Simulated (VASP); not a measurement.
**BN: vibrations by perturbation theory with LDA**

Crystal: BN.

```
B N
1.0
     1.24430    0.71840    3.22432
    -1.24430    0.71840    3.22432
     0.00000   -1.43680    3.22432
B N
1 1
Direct
  0.99974 0.99974 0.99974
  0.33269 0.33269 0.33269
```

| Item | Value |
| --- | --- |
| Program | VASP 6.6.1 |
| Task | vibrations by perturbation theory |
| Functional | LDA |
| Potentials or basis | VASP PAW LDA potentials, release 64 (B, N) |
| Cutoff | 600 eV |
| k mesh | 12 × 12 × 12 |
| Occupations | gaussian, width 0.01 eV |
| Spin | no spin polarisation |
| Dipole correction | no |
| Further INCAR settings | ALGO = Normal; EDIFF = 1e-08; IBRION = 8; NSW = 1 |

| Property | Result |
| --- | --- |
| Highest phonon frequency at Γ, LO-TO splitting left out | 1385 cm⁻¹ |

Phonon frequencies in cm⁻¹ (negative: imaginary):
```tsv
q point	frequencies
(0.000, 0.000, 0.000)	0 0 0 758 1385 1385
```

It took 18 min on 1 thread of Intel Xeon 8259CL (shared host), peak memory 0.48 GiB.
